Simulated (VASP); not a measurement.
Crystal: Al2BAs3.

```
CELL_PARAMETERS angstrom
2.74810 1.58661 4.01761
-2.74810 1.58661 4.01761
0.00000 -3.17323 4.01761
ATOMIC_POSITIONS crystal
Al 0.37115 0.37115 0.37115
Al 0.62885 0.62885 0.62885
B 0.00000 0.00000 0.00000
As 0.50000 0.00000 0.00000
As 0.00000 0.50000 0.00000
As 0.00000 0.00000 0.50000
```

The cell was generated, and may not be a known phase.

```yaml
Program: VASP 6.6.1
Task: relaxation of cell and atoms
Functional: PBE
Potentials_or_basis: VASP PAW PBE potentials, release 64 (Al, B, As)
Cutoff: 600 eV
k_mesh: 12 × 12 × 12
Occupations: gaussian, width 0.1 eV
Spin: no spin polarisation
```

At the start: pressure 0.1 GPa; volume 17.52 Å³/atom.

How do energy, volume and symmetry change on relaxing?

Over 12 steps the energy falls by 220.7 meV/atom and the volume is 17.60 Å³/atom (+0.5 %); space group R-3m (No. 166, to 0.1 Å) before and after.

The path:
```csv
step,energy change (eV),largest force (eV/Å),pressure (GPa),volume (Å³)
1,0.0000,0.1064,0.06,105.10
2,-0.1511,0.1527,-0.38,105.13
3,-0.5989,0.1218,-0.80,104.40
4,-0.6282,4.1664,7.72,98.86
5,-0.8595,0.0917,-0.25,103.47
6,-1.1474,1.2901,1.69,101.56
7,-1.2746,0.8889,0.81,103.73
8,-1.2966,0.6581,0.52,105.22
9,-1.3233,0.0767,-0.25,105.97
10,-1.3240,0.0154,-0.15,105.86
11,-1.3240,0.0265,-0.14,105.85
12,-1.3241,0.0079,0.04,105.62
```

Final structure:
```
CELL_PARAMETERS angstrom
3.17512 1.83316 3.02448
-3.17512 1.83316 3.02448
0.00000 -3.66632 3.02448
ATOMIC_POSITIONS crystal
Al 0.36286 0.36286 0.36286
Al 0.63714 0.63714 0.63714
B 0.00000 0.00000 0.00000
As 0.50000 0.00000 0.00000
As 0.00000 0.50000 0.00000
As 0.00000 0.00000 0.50000
```

Time and hardware: the PBE cell relaxation behind this (6 atoms in its input) took 55 min of wall time on one MPI rank of Intel Xeon Platinum 8488C (Sapphire Rapids). Launch command: `mpirun -np 1 vasp_std > vasp.out`. The host was shared with other jobs.
